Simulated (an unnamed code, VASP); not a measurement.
## Two plane-wave programs on Te2Mo

INCAR

```
ALGO     = Normal         # electronic algorithm
EDIFF    = 1E-6           # SCF threshold, eV
ENCUT    = 520            # plane-wave cutoff, eV
GGA      = CA             # functional
ISIF     = 2              # what is computed and relaxed
ISMEAR   = 0              # smearing method
LASPH    = T              # aspherical terms in the spheres
LCHARG   = F              # write CHGCAR
LREAL    = F              # projectors in reciprocal space
LWAVE    = F              # write WAVECAR
NBANDS   = 20             # bands
NELM     = 100            # most SCF steps
PREC     = Accurate       # precision mode
SIGMA    = 0.05           # smearing width, eV
```

The input KPOINTS:

```
k-points
0
Gamma
  12 12 2
```

POSCAR

```
Te2Mo
1.0
    3.4665480215      0.0000000000      0.0000000000
   -1.7332740108      3.0021186501      0.0000000000
    0.0000000000      0.0000000000     17.5198113284
Te Mo
2 1
Direct
    0.3333333333      0.6666666667      0.8975342416
    0.3333333333      0.6666666667      0.1024657584
    0.0000000000      0.0000000000     -0.0034246944
```

Input for the unnamed code:

```yaml
crystal:
  lattice:
    - [3.4665480215, 0.0, 0.0]
    - [-1.7332740108, 3.0021186501, 0.0]
    - [0.0, 0.0, 17.5198113284]
  atoms:
    - { symbol: Te, position: [0.3333333333, 0.6666666667, 0.8975342416] }
    - { symbol: Te, position: [0.3333333333, 0.6666666667, 0.1024657584] }
    - { symbol: Mo, position: [0.0, 0.0, -0.0034246944] }
basis:
  ecutwfc: 420
kpoints:
  mp_grid: { grid: [12, 12, 2] }
hamiltonian:
  xc: lda
scf:
  occupations: { method: gaussian, width: 0.05 }
output:
  forces: true
  stress: true
  eigenvalues: true
```

Alike in both runs: task single point; functional LDA; k mesh 12 × 12 × 2; occupations gaussian, width 0.05 eV; no spin polarisation.

```csv
,VASP,unnamed code
version,VASP 6.6.1,unnamed code
potentials or method,"VASP PAW LDA potentials, release 64 (Te, Mo_sv)","scalar-relativistic, plane waves, PAW"
plane-wave cutoff (eV),520,420
valence electrons in the cell,26,46
```

```tsv
	VASP	unnamed code	unnamed code less VASP
gap on the k mesh at the Fermi level (eV)	1.25	1.25	-0.001
least direct gap on the mesh (eV)	1.25	1.25	-0.001
rms of the force components (eV/Å)	0.573	0.565	-0.0079
```

LDA's correlation is that of Perdew and Zunger in VASP and of Perdew and Wang (1992) in the unnamed code. Atom by atom the forces differ by 0.028 eV/Å (rms over components). VASP's potentials hold 26 valence electrons a cell and the unnamed code's 46, so a difference there can come from the potentials and not from the codes.

Neither program's run includes spin-orbit coupling.

Cost of the runs:

|  | unnamed code | VASP |
| --- | --- | --- |
| wall time | 34 s | not given |
| run on | 1 thread | 1 core |
| processor | AMD EPYC (Zen 3) | Intel Xeon Platinum 8488C (Sapphire Rapids) |
| launch command | `dft run input.yaml --threads 1 --pin off --max-ram 2560MiB --backend cpu --events-out ev --progress --plain --runs-dir out` | `mpirun -np 1 vasp_std > vasp.out` |

Each run was timed once on a host shared with other jobs, which can slow it. A time includes anything else that the run computed. The unnamed code was a development build.
